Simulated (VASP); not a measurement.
# BeTeS4: relaxation of cell and atoms with PBE

BeTeS4:

```
Be Te S
1.0
     0.00000    4.08684    4.08684
     4.08684    0.00000    4.08684
     4.08684    4.08684    0.00000
Be Te S
1 1 4
Direct
  0.00000 0.00000 0.00000
  0.25000 0.25000 0.25000
  0.12094 0.62635 0.62635
  0.62635 0.62635 0.62635
  0.62635 0.62635 0.12094
  0.62635 0.12094 0.62635
```

The cell was built from a structure type or drawn by symmetry, and may not be a known phase.

| Item | Value |
| --- | --- |
| Program | VASP 6.6.1 |
| Task | relaxation of cell and atoms |
| Functional | PBE |
| Potentials or basis | VASP PAW PBE potentials, release 64 (Be, Te, S) |
| Cutoff | 600 eV |
| k mesh | 3 × 3 × 3 |
| Occupations | gaussian, width 0.15 eV |
| Spin | no spin polarisation |
| Dipole correction | no |
| Further INCAR settings | ALGO = Normal; EDIFF = 1e-07; IBRION = 2; EDIFFG = -0.08; NSW = 36; ISIF = 3 |

| Quantity | Value |
| --- | --- |
| Relaxed volume | 18.29 Å³/atom |
| Relaxed cell | a = 5.374 Å, b = 5.374 Å, c = 5.374 Å, α = 60.00°, β = 60.00°, γ = 60.00° |
| Space group after relaxing (to 0.1 Å) | F-43m (No. 216) |
| Energy gained by relaxing | 174.7 meV/atom |
| Ionic steps | 8 |
| Pressure after relaxing | -0.2 GPa |
| Largest force after relaxing | 0.074 eV/Å |
| Band gap on the k mesh | zero (bands 16 and 17 overlap by 1.24 eV) |

Forces in eV/Å, atoms in the order of the input:
```
Be   0.000  0.000  0.000
Te   0.000  0.000  0.000
S   -0.043  0.043  0.043
S   -0.043 -0.043 -0.043
S    0.043  0.043 -0.043
S    0.043 -0.043  0.043
```

The path:
```
step  energy change (eV)  largest force (eV/Å)  pressure (GPa)  volume (Å³)
   1              0.0000                0.1357           -8.91       136.52
   2             -0.9184                0.3506           -2.19       113.00
   3             -0.9488                0.3991           -0.10       109.11
   4             -0.9489                0.4058            0.20       108.61
   5             -0.9824                0.4066            0.27       108.29
   6             -1.0393                0.0362            1.14       107.33
   7             -1.0473                0.0965           -0.57       110.51
   8             -1.0481                0.0737           -0.18       109.72
```

Final structure:
```yaml
crystal:
  lattice:
    - [0.00000, 3.79977, 3.79977]
    - [3.79977, 0.00000, 3.79977]
    - [3.79977, 3.79977, 0.00000]
  atoms:
    - { symbol: Be, position: [0.00000, 0.00000, 0.00000] }
    - { symbol: Te, position: [0.25000, 0.25000, 0.25000] }
    - { symbol: S, position: [0.14357, 0.61881, 0.61881] }
    - { symbol: S, position: [0.61881, 0.61881, 0.61881] }
    - { symbol: S, position: [0.61881, 0.61881, 0.14357] }
    - { symbol: S, position: [0.61881, 0.14357, 0.61881] }
```

Levels at points of the mesh, in eV from the Fermi level:
```csv
k point,band 11,band 12,band 13,band 14,band 15,band 16,band 17,band 18,band 19,band 20
"(0.00, 0.00, 0.00)",-4.08,-1.83,-1.83,-1.83,-0.84,1.23,1.23,1.23,2.05,2.05
```

It took 86 s on 1 thread of Intel(R) Xeon(R) 6975P-C (Granite Rapids), on a shared host, peak memory 0.34 GiB.

Caveat: the k points lie up to 0.48 Å⁻¹ apart in the final cell, too coarse for converged energies and pressures of a metal; the volume moved by over 15 % at a fixed basis, so the end points are rough; spin-orbit coupling is left out, which moves the levels of the heavy elements; the relaxation stopped at a loose force limit of 0.08 eV/Å, so its end isn't a converged minimum.
